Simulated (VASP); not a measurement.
# CoO (F-43m) in VASP: further runs

CoO is run at these levels: PBE; tasks: single point.

All numbers are computed with VASP 6.6.1; they aren't measurements. Logs are shortened: lines on timing, memory, paths and dates and some standing lists are left out, and cuts for length are marked.

### 1 The cell of the first run

Symmetry: F-43m, No. 216, cubic system. The conventional cell has a = 4.624 Å, b = 4.624 Å, c = 4.624 Å, α = 90.00°, β = 90.00°, γ = 90.00°. Co (site symmetry -43m) has 4 O at 2.00 Å within 2.7 Å. Within 2.7 Å of O (site symmetry -43m) lie 4 Co at 2.00 Å.

### 2 Single point, PBE, collinear spin, ferromagnetic start

Contents of INCAR:

```
PREC = Accurate
ENCUT = 1340
EDIFF = 1E-6
ISMEAR = -1
SIGMA = 0.05
LREAL = False
LASPH = True
NELM = 200
ALGO = Normal
ISIF = 2
LWAVE = False
LCHARG = False
ISPIN = 2
MAGMOM = 2 0
LORBIT = 11
LMAXMIX = 4
GGA = PE
NBANDS = 22
GGA_COMPAT = False
```

Contents of KPOINTS:

```
regular mesh
0
Gamma
  10 10 10
```

Contents of POSCAR:

```
CoO
1.0
    0.0000000000      2.3119671215      2.3119671215
    2.3119671215      0.0000000000      2.3119671215
    2.3119671215      2.3119671215      0.0000000000
Co O
1 1
Direct
    0.0000000000      0.0000000000      0.0000000000
    0.2500000000      0.2500000000      0.2500000000
```

Potentials or basis: VASP PAW PBE potentials, release 64 (Co_sv, O_h).

Command:

```sh
> cat potpaw_PBE.64/Co_sv/POTCAR potpaw_PBE.64/O_h/POTCAR > POTCAR
> mpirun -np 1 vasp_std > vasp.out
```

OUTCAR:

```text
PREC = Accurate
   ENCUT = 1340
   EDIFF = 1E-6
   ISMEAR = -1
   LREAL = False
   LASPH = True
   NELM = 200
   ISIF = 2
   ISPIN = 2
   LORBIT = 11
   GGA = PE

 ion  position               nearest neighbor table
   1  0.000  0.000  0.000-   2 2.00   2 2.00   2 2.00   2 2.00
   2  0.250  0.250  0.250-   1 2.00   1 2.00   1 2.00   1 2.00

  LATTYP: Found a face centered cubic cell.
 ALAT       =     4.6239342430

  Lattice vectors:

 A1 = (   0.0000000000,   2.3119671215,   2.3119671215)
 A2 = (   2.3119671215,   0.0000000000,   2.3119671215)
 A3 = (   2.3119671215,   2.3119671215,   0.0000000000)

Analysis of symmetry for initial positions (statically):
=====================================================================
 Subroutine PRICEL returns:
 Original cell was already a primitive cell.

 Routine SETGRP: Setting up the symmetry group for a
 face centered cubic supercell.

 Subroutine GETGRP returns: Found 24 space group operations
 (whereof 24 operations were pure point group operations)
 out of a pool of 48 trial point group operations.

The static configuration has the point symmetry T_d .

Analysis of symmetry for dynamics (positions and initial velocities):
=====================================================================
 Subroutine PRICEL returns:
 Original cell was already a primitive cell.

 Routine SETGRP: Setting up the symmetry group for a
 face centered cubic supercell.

 Subroutine GETGRP returns: Found 24 space group operations
 (whereof 24 operations were pure point group operations)
 out of a pool of 48 trial point group operations.

The dynamic configuration has the point symmetry T_d .

Analysis of structural, dynamic, and magnetic symmetry:
=====================================================================
 Subroutine PRICEL returns:
 Original cell was already a primitive cell.

 Routine SETGRP: Setting up the symmetry group for a
 face centered cubic supercell.

 Subroutine GETGRP returns: Found 24 space group operations
 (whereof 24 operations were pure point group operations)
 out of a pool of 48 trial point group operations.

The overall configuration has the point symmetry T_d .

 Subroutine INISYM returns: Found 24 space group operations
 (whereof 24 operations are pure point group operations),
 and found     1 'primitive' translations

----------------------------------------------------------------------------------------

                                     Primitive cell

  volume of cell :      24.7158

  direct lattice vectors                    reciprocal lattice vectors
     0.000000000  2.311967121  2.311967121    -0.216266051  0.216266051  0.216266051
     2.311967121  0.000000000  2.311967121     0.216266051 -0.216266051  0.216266051
     2.311967121  2.311967121  0.000000000     0.216266051  0.216266051 -0.216266051

  length of vectors
     3.269615259  3.269615259  3.269615259     0.374583789  0.374583789  0.374583789

  position of ions in fractional coordinates (direct lattice)
     0.000000000  0.000000000  0.000000000
     0.250000000  0.250000000  0.250000000

  ion indices of the primitive-cell ions
   primitive index   ion index
                 1           1
                 2           2

----------------------------------------------------------------------------------------

 KPOINTS: regular mesh

Automatic generation of k-mesh.
 Grid dimensions read from file:
 generate k-points for:   10   10   10

 Generating k-lattice:

  Cartesian coordinates                     Fractional coordinates (reciprocal lattice)
    -0.021626605  0.021626605  0.021626605     0.100000000  0.000000000  0.000000000
     0.021626605 -0.021626605  0.021626605     0.000000000  0.100000000  0.000000000
     0.021626605  0.021626605 -0.021626605     0.000000000  0.000000000  0.100000000

  Length of vectors
     0.037458379  0.037458379  0.037458379

  Shift w.r.t. Gamma in fractional coordinates (k-lattice)
     0.000000000  0.000000000  0.000000000

 Subroutine IBZKPT returns following result:
 ===========================================

 Found     47 irreducible k-points:

 Following reciprocal coordinates:
            Coordinates               Weight
  0.000000  0.000000  0.000000      1.000000
  0.100000  0.000000  0.000000      8.000000
  0.200000  0.000000  0.000000      8.000000
  0.300000  0.000000  0.000000      8.000000
  0.400000  0.000000  0.000000      8.000000
  0.500000  0.000000  0.000000      4.000000
[... 16 lines left out ...]
  0.300000  0.300000  0.000000      6.000000
  0.400000  0.300000  0.000000     24.000000
 [... further k-points ...]
   k-points           NKPTS =     47   k-points in BZ     NKDIM =     47   number of bands    NBANDS=     22
   number of dos      NEDOS =    301   number of ions     NIONS =      2
   total plane-waves  NPLWV =  64000
   dimension x,y,z NGX =    40 NGY =   40 NGZ =   40
   dimension x,y,z NGXF=    80 NGYF=   80 NGZF=   80
   ions per type =               1   1
   NGX,Y,Z   is equivalent  to a cutoff of  20.34, 20.34, 20.34 a.u.
   NGXF,Y,Z  is equivalent  to a cutoff of  40.68, 40.68, 40.68 a.u.
 SYSTEM =  unknown system
   PREC   = accura    normal or accurate (medium, high low for compatibility)
   ISTART =      0    job   : 0-new  1-cont  2-samecut
   ICHARG =      2    charge: 1-file 2-atom 10-const
   ISPIN  =      2    spin polarized calculation?
   LNONCOLLINEAR =      F non collinear calculations
   LSORBIT =      F    spin-orbit coupling
   LASPH  =      T    aspherical Exc in radial PAW
   ENCUT  = 1340.0 eV  98.49 Ry    9.92 a.u.   9.76  9.76  9.76*2*pi/ulx,y,z
   NELM   =    200;   NELMIN=  2; NELMDL= -5     # of ELM steps
   EDIFF  = 0.1E-05   stopping-criterion for ELM
   LREAL  =      F    real-space projection
   EDIFFG = 0.1E-04   stopping-criterion for IOM
   NSW    =      0    number of steps for IOM
   IBRION =     -1    ionic relax: 0-MD 1-quasi-New 2-CG
   NFREE  =      0    steps in history (QN), initial steepest desc. (CG)
   ISIF   =      2    stress and relaxation
   ISYM   =      2    0-nonsym 1-usesym 2-fastsym
   POTIM  = 0.5000    time-step for ionic-motion
   TEBEG  =    0.0;   TEEND  =   0.0 temperature during run
   PSTRESS=    0.0 pullay stress
   NELECT =      23.0000    total number of electrons
   NUPDOWN=      -1.0000    fix difference up-down
   EMIN   =  10.00;   EMAX   =-10.00  energy-range for DOS
   EFERMI =   0.00;   METHOD = LEGACY
   ISMEAR =    -1;   SIGMA  =   0.05  broadening in eV -4-tet -1-fermi 0-gaus
   EFERMI_NEDOS =   21; number of points for ismear=-14 and -15
   IALGO  =     38    algorithm
   IMIX   =      4    mixing-type and parameters
     AMIX     =   0.40;   BMIX     =  1.00
     AMIX_MAG =   1.60;   BMIX_MAG =  1.00
  volume/ion in A,a.u.               =      12.36        83.40
  Fermi-wavevector in a.u.,A,eV,Ry     =   1.598303  3.020355 34.757070  2.554573
  Thomas-Fermi vector in A             =   2.695774
   LORBIT       =     11    0 simple, 1 ext, 2 COOP (PROOUT), +10 PAW based schemes
   GGA     = PE    functional components
   LHFCALC =     F    Hartree Fock is set to
   AEXX    =    0.0000 exact exchange contribution
   IVDW    =     0    specifies the selected vdW correction
   LEPSILON=     F    determine dielectric tensor
   LRPA    =     F    only Hartree local field effects (RPA)
 spin polarized calculation
  energy-cutoff  :     1340.00
  volume of cell :       24.72
 maximum number of plane-waves:      2778
   NGX = 19   NGY = 19   NGZ = 19

 number of electron      23.0000002 magnetization       2.9417364

 Free energy of the ion-electron system (eV)
  ---------------------------------------------------
  ext. energy  EPLUGINS =         0.00000000
  ---------------------------------------------------
  free energy    TOTEN  =       -13.41317549 eV

  energy without entropy =      -13.39998491  energy(sigma->0) =      -13.40658020

 E-fermi :   6.2047     XC(G=0): -11.0138

 val. band max:        6.1862025955   @ k =  -0.4000   0.5000   0.1000
 cond. band min:       6.2181992957   @ k =   0.0000   0.0000   0.0000
 fundamental gap:      0.0319967002
 Fermi energy:         6.2047036266

 spin component 1

 k-point     1 :       0.0000    0.0000    0.0000
  band No.  band energies     occupation
      1     -90.3860      1.00000
      2     -53.6475      1.00000
      3     -53.6475      1.00000
      4     -53.6475      1.00000
      5     -13.2250      1.00000
      6       0.4963      1.00000
[... 14 lines left out ...]
     21      25.8956      0.00000
     22      28.0389      0.00000

 k-point     2 :       0.1000    0.0000    0.0000
  band No.  band energies     occupation
      1     -90.3859      1.00000
      2     -53.6488      1.00000
      3     -53.6477      1.00000
      4     -53.6477      1.00000
      5     -13.1755      1.00000
      6       0.3662      1.00000
[... 14 lines left out ...]
     21      27.7804      0.00000
     22      29.0448      0.00000

 k-point     3 :       0.2000    0.0000    0.0000
  band No.  band energies     occupation
      1     -90.3857      1.00000
      2     -53.6524      1.00000
      3     -53.6482      1.00000
      4     -53.6482      1.00000
      5     -13.0445      1.00000
      6       0.0990      1.00000
[... 14 lines left out ...]
     21      30.0909      0.00000
     22      30.7343      0.00000
[... 476 lines left out ...]
 k-point    23 :       0.3000    0.3000    0.0000
  band No.  band energies     occupation
      1     -90.3851      1.00000
      2     -53.6566      1.00000
      3     -53.6510      1.00000
      4     -53.6510      1.00000
      5     -12.7714      1.00000
      6      -0.2747      1.00000
[... 14 lines left out ...]
     21      31.8001      0.00000
     22      31.8001      0.00000

 k-point    24 :       0.4000    0.3000    0.0000
  band No.  band energies     occupation
      1     -90.3849      1.00000
      2     -53.6586      1.00000
      3     -53.6521      1.00000
      4     -53.6517      1.00000
      5     -12.6672      1.00000
      6      -0.2756      1.00000
[... 14 lines left out ...]
     21      31.7369      0.00000
     22      33.4586      0.00000

 [... further k-points ...]

 spin component 2

 k-point     1 :       0.0000    0.0000    0.0000
  band No.  band energies     occupation
      1     -87.3945      1.00000
      2     -50.7278      1.00000
      3     -50.7278      1.00000
      4     -50.7277      1.00000
      5     -12.6678      1.00000
      6       1.7999      1.00000
[... 14 lines left out ...]
     21      26.2494      0.00000
     22      28.4593      0.00000

 k-point     2 :       0.1000    0.0000    0.0000
  band No.  band energies     occupation
      1     -87.3944      1.00000
      2     -50.7294      1.00000
      3     -50.7281      1.00000
      4     -50.7280      1.00000
      5     -12.6157      1.00000
      6       1.5679      1.00000
[... 14 lines left out ...]
     21      28.2287      0.00000
     22      29.5284      0.00000

 k-point     3 :       0.2000    0.0000    0.0000
  band No.  band energies     occupation
      1     -87.3941      1.00000
      2     -50.7337      1.00000
      3     -50.7287      1.00000
      4     -50.7287      1.00000
      5     -12.4772      1.00000
      6       1.0910      1.00000
[... 14 lines left out ...]
     21      30.5847      0.00000
     22      31.2589      0.00000
[... 476 lines left out ...]
 k-point    23 :       0.3000    0.3000    0.0000
  band No.  band energies     occupation
      1     -87.3935      1.00000
      2     -50.7387      1.00000
      3     -50.7321      1.00000
      4     -50.7320      1.00000
      5     -12.1875      1.00000
      6       0.5291      1.00000
[... 14 lines left out ...]
     21      32.3922      0.00000
     22      32.3922      0.00000

 k-point    24 :       0.4000    0.3000    0.0000
  band No.  band energies     occupation
      1     -87.3933      1.00000
      2     -50.7411      1.00000
      3     -50.7333      1.00000
      4     -50.7328      1.00000
      5     -12.0761      1.00000
      6       0.4397      1.00000
[... 14 lines left out ...]
     21      32.2388      0.00000
     22      33.9676      0.00000

 [... further k-points ...]

------------------------ aborting loop because EDIFF is reached ----------------------------------------

  FORCE on cell =-STRESS in cart. coord.  units (eV):
  Direction    XX          YY          ZZ          XY          YZ          ZX
  --------------------------------------------------------------------------------------
  -------------------------------------------------------------------------------------
  Total       -1.3768257     -1.3768257     -1.3768257      0.0000000      0.0000000     -0.0000000
  in kB      -89.2513099    -89.2513099    -89.2513099      0.0000000      0.0000000     -0.0000000
  external PRESSURE =     -89.2513099 kB  Pullay stress =       0.0000000 kB

 VOLUME and BASIS-vectors are now :
 -----------------------------------------------------------------------------
  energy-cutoff  :     1340.00
  volume of cell :       24.72
      direct lattice vectors                 reciprocal lattice vectors
     0.000000000  2.311967121  2.311967121    -0.216266051  0.216266051  0.216266051
     2.311967121  0.000000000  2.311967121     0.216266051 -0.216266051  0.216266051
     2.311967121  2.311967121  0.000000000     0.216266051  0.216266051 -0.216266051

 POSITION                                       TOTAL-FORCE (eV/Angst)
 -----------------------------------------------------------------------------------
      0.00000      0.00000      0.00000        -0.000000     -0.000000     -0.000000
      1.15598      1.15598      1.15598         0.000000      0.000000      0.000000
 -----------------------------------------------------------------------------------
    total drift:                                0.000000      0.000000      0.000000

  FREE ENERGIE OF THE ION-ELECTRON SYSTEM (eV)
  ---------------------------------------------------
  free  energy   TOTEN  =       -13.4131754904 eV

  energy  without entropy=      -13.3999849073  energy(sigma->0) =      -13.40658020

 total charge

# of ion       s       p       d       tot
------------------------------------------
    1        2.156   6.074   6.662  14.893
    2        1.035   2.294   0.000   3.329
--------------------------------------------------
tot          3.191   8.368   6.662  18.222

 magnetization (x)

# of ion       s       p       d       tot
------------------------------------------
    1        0.013   0.020   2.425   2.458
    2        0.020   0.224   0.000   0.244
--------------------------------------------------
tot          0.033   0.244   2.425   2.702
```

Run time: 3.4 min. Hardware: 1 thread of AMD EPYC 7R13 (Zen 3), shared host; peak memory 0.35 GiB.

What came out:

| Item | Value |
| --- | --- |
| Free energy | -13.4132 eV |
| Pressure | -8.9 GPa |
| Net moment | 2.94 μB per cell |
| Site moments | Co +2.46; O +0.24 μB |
| Valence electrons inside the program's atomic spheres | Co 14.89; O 3.33 |

Levels at points of the mesh, in eV from the Fermi level:
Spin up:
| k point | band 10 | band 11 | band 12 | band 13 | band 14 | band 15 | band 16 | band 17 |
| --- | --- | --- | --- | --- | --- | --- | --- | --- |
| (0.00, 0.00, 0.00) | -2.18 | 0.01 | 0.09 | 0.09 | 0.09 | 13.57 | 13.57 | 13.57 |
| (0.50, 0.00, 0.00) | -2.16 | -2.16 | -0.66 | -0.66 | 5.34 | 6.67 | 13.06 | 13.06 |
| (0.50, 0.50, 0.00) | -1.91 | -1.83 | -1.83 | -1.55 | 4.95 | 9.19 | 10.74 | 13.54 |
Spin down:
| k point | band 6 | band 7 | band 8 | band 9 | band 10 | band 11 | band 12 | band 13 | band 14 | band 15 |
| --- | --- | --- | --- | --- | --- | --- | --- | --- | --- | --- |
| (0.00, 0.00, 0.00) | -4.40 | -4.40 | -4.40 | -0.42 | -0.42 | 0.56 | 2.56 | 2.56 | 2.56 | 14.08 |
| (0.50, 0.00, 0.00) | -5.90 | -4.23 | -4.23 | -0.20 | -0.20 | 0.41 | 1.75 | 1.75 | 5.86 | 7.47 |
| (0.50, 0.50, 0.00) | -5.95 | -4.02 | -4.02 | -0.48 | -0.09 | 0.06 | 1.07 | 1.07 | 5.97 | 10.06 |

Caveat: the cell stands under tension; a cell with one magnetic atom can't hold antiferromagnetic order, which such compounds often take; semilocal functionals often make such compounds metallic where correlation or magnetic order opens a gap, which also shifts bond lengths. With open d or f shells a metallic result of PBE can be an artefact of self-interaction; +U or a hybrid may open a gap.

(Continued in part 2 of 2.)
